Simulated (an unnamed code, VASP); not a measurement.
# Cd8HSe8: VASP beside the unnamed code

The input POSCAR:

```
Cd8HSe8
1.0
    0.0000000000      6.1405420000      6.1405420000
    6.1405420000      0.0000000000      6.1405420000
    6.1405420000      6.1405420000      0.0000000000
Cd Se H
8 8 1
Direct
    0.0000000000      0.0000000000      0.0000000000
    0.0000000000      0.0000000000      0.5000000000
    0.0000000000      0.5000000000      0.0000000000
    0.0000000000      0.5000000000      0.5000000000
    0.5000000000      0.0000000000      0.0000000000
    0.5000000000      0.0000000000      0.5000000000
    0.5000000000      0.5000000000      0.0000000000
    0.5000000000      0.5000000000      0.5000000000
    0.3750000000      0.3750000000      0.3750000000
    0.3750000000      0.3750000000      0.8750000000
    0.3750000000      0.8750000000      0.3750000000
    0.3750000000      0.8750000000      0.8750000000
    0.8750000000      0.3750000000      0.3750000000
    0.8750000000      0.3750000000      0.8750000000
    0.8750000000      0.8750000000      0.3750000000
    0.8750000000      0.8750000000      0.8750000000
    0.1250000000      0.1250000000      0.1250000000
```

INCAR.step1

```
SYSTEM = Cd8HSe8
PREC = Accurate ; ENCUT = 440
ISMEAR = 0 ; SIGMA = 0.02
LREAL = .FALSE. ; LASPH = .TRUE.
NELM = 120 ; NBANDS = 86
GGA = PE ; ALGO = Normal
EDIFF = 1E-5 ; LWAVE = .TRUE.
LCHARG = .FALSE. ; GGA_COMPAT = .FALSE.
```

The input INCAR.step2:

```
SYSTEM = Cd8HSe8
PREC = Accurate ; ENCUT = 440
EDIFF = 1E-6 ; ISMEAR = 0
SIGMA = 0.02 ; LREAL = .FALSE.
LASPH = .TRUE. ; NELM = 120
ALGO = Normal ; ISIF = 2
LWAVE = .FALSE. ; LCHARG = .FALSE.
METAGGA = R2SCAN ; LMIXTAU = .TRUE.
NBANDS = 86 ; ISTART = 1
GGA_COMPAT = .FALSE.
```

KPOINTS

```
Automatic mesh
0
G
  2 2 2
  0 0 0
```

Input for the unnamed code:

```yaml
crystal:
  lattice:
    - [0.0, 3.070271, 3.070271]
    - [3.070271, 0.0, 3.070271]
    - [3.070271, 3.070271, 0.0]
  atoms:
    - { symbol: Cd, position: [0.0, 0.0, 0.0] }
    - { symbol: Se, position: [0.75, 0.75, 0.75] }
  supercell: [2, 2, 2]
  defects:
    - { interstitial: { symbol: H, position: [0.125, 0.125, 0.125] } }
basis:
  ecutwfc: 600.0
kpoints:
  mp_grid:
    grid: [2, 2, 2]
hamiltonian:
  xc: r2scan
scf:
  convergence:
    dr2_threshold: 1.0e-09
  occupations:
    method: gaussian
    width: 0.02
output:
  forces: true
  eigenvalues: true
```

Alike in both runs: task single point; functional r2SCAN; k mesh 2 × 2 × 2; occupations gaussian, width 0.02 eV; no spin polarisation.

|  | VASP | unnamed code |
| --- | --- | --- |
| version | VASP 6.6.1 | unnamed code |
| potentials or method | VASP PAW PBE potentials, release 64 (Cd, Se, H), cutoff 440 eV | plane waves, PAW |
| valence electrons in the cell | 145 | 289 |

|  | VASP | unnamed code | unnamed code less VASP |
| --- | --- | --- | --- |
| gap on the k mesh at the Fermi level (eV) | none | none | - |
| rms of the force components (eV/Å) | 0.097 | 0.097 | +0.0004 |

VASP's potentials were made for PBE, not for r2SCAN. A gap of «none» marks a metal or a gap that the smearing closes. With one functional, cell and mesh, what is left measures potentials, basis and numerics. VASP's potentials hold 145 valence electrons a cell and the unnamed code's 289, so a difference there can come from the potentials and not from the codes.

The k mesh is coarse, so the values compare programs but aren't converged.
